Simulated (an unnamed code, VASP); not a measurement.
**Two plane-wave programs on Co**

```xyz
2
Lattice="2.4274 0.0000 0.0000 -1.2137 2.1022 0.0000 0.0000 0.0000 3.9230" Properties=species:S:1:pos:R:3 pbc="T T T"
Co    0.0000    1.4014    0.9808
Co    1.2137    0.7007    2.9423
```

Alike in both runs: task single point; functional LDA; k mesh 15 × 15 × 8; occupations fermi-dirac, width 0.2 eV; collinear spin.

|  | VASP | unnamed code |
| --- | --- | --- |
| version | VASP 6.6.1 | unnamed code |
| potentials or method | VASP PAW LDA potentials, release 64 (Co), cutoff 520 eV | plane waves (420 eV) with PAW, scalar-relativistic |
| valence electrons in the cell | 18 | 34 |

The unnamed code gave:

| Property | Result |
| --- | --- |
| pressure (GPa) | -1.8 |
| traceless stress, the component that is largest in VASP (GPa) | -0.47 |
| net moment per atom (μB) | 1.28 |
| size of the moment on the site where the two differ most (μB) | 1.31 |

**Question.** What did VASP give for the same quantities?

**Answer.** Pressure (GPa): -3.7; traceless stress, the component that is largest in VASP (GPa): -0.73; net moment per atom (μB): 1.16; size of the moment on the site where the two differ most (μB): 1.16.

The net moments are unlike, so the other rows may belong to different states. LDA's correlation is that of Perdew and Zunger in VASP and of Perdew and Wang (1992) in the unnamed code. Site moments also hang on the region over which each program counts them. VASP's potentials hold 18 valence electrons a cell and the unnamed code's 34, so a difference there can come from the potentials and not from the codes.

Run times:

- unnamed code: 5.2 s of wall time on 2 threads of an Arm Neoverse V1, started by `dft run input.yaml --threads 2 --pin off --max-ram 5120MiB --backend cpu --events-out ev --progress --plain --runs-dir out`.

Each time is that of a single run on a shared host, so it is rough. A time includes anything else that the run computed. The unnamed code was a development build. These times show the scale of the cost.
